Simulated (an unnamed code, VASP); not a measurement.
**In2As in VASP and in the unnamed code**

```
In As
1.0
     0.00000    4.29935    4.29935
     4.29935    0.00000    4.29935
     4.29935    4.29935    0.00000
In As
4 2
Direct
  0.12500 0.12500 0.12500
  0.62500 0.12500 0.12500
  0.12500 0.12500 0.62500
  0.12500 0.62500 0.12500
  0.50000 0.50000 0.50000
  0.75000 0.75000 0.75000
```

Alike in both runs: task relaxation of cell and atoms; functional PBE; k mesh 8 × 8 × 8; no spin polarisation.

```csv
,VASP,unnamed code
version,VASP 6.6.1,unnamed code
potentials or method,"VASP PAW PBE potentials, release 64 (In_d, As)","scalar-relativistic, plane waves, PAW"
plane-wave cutoff (eV),500,420
occupations,tetrahedron,tetrahedron-uncorrected
valence electrons in the cell,62,82
```

```csv
,VASP,unnamed code,unnamed code less VASP
"gap on the k mesh at the Fermi level, each at its own relaxed structure (eV)",none,none,-
relaxed volume (Å³/atom),26.70,26.71,+0.012
relaxed length of the cell vector where the two differ most in proportion (Å),6.096,6.097,+0.0009
```

A gap of «none» marks a metal or a gap that the smearing closes. VASP's potentials hold 62 valence electrons a cell and the unnamed code's 82, so a difference there can come from the potentials and not from the codes. The unnamed code's warnings: band table not solved further, forces under tetrahedra.

How long it took:

|  | VASP | unnamed code |
| --- | --- | --- |
| wall time | not given | 20 s |
| run on | 1 core | 1 thread |
| processor | virtual AMD Turin | Intel Xeon 6975P-C (Granite Rapids) |
| launch command | `mpirun -np 1 vasp_std > vasp.out` | `dft run input.yaml --threads 1 --pin off --max-ram 2560MiB --backend cpu --events-out ev --progress --plain --runs-dir out` |

Each time is that of a single run on a host shared with other jobs, which can slow it. The unnamed code's time covers its whole relaxation, of 3 steps. The unnamed code was a development build. These times show the scale of the cost.
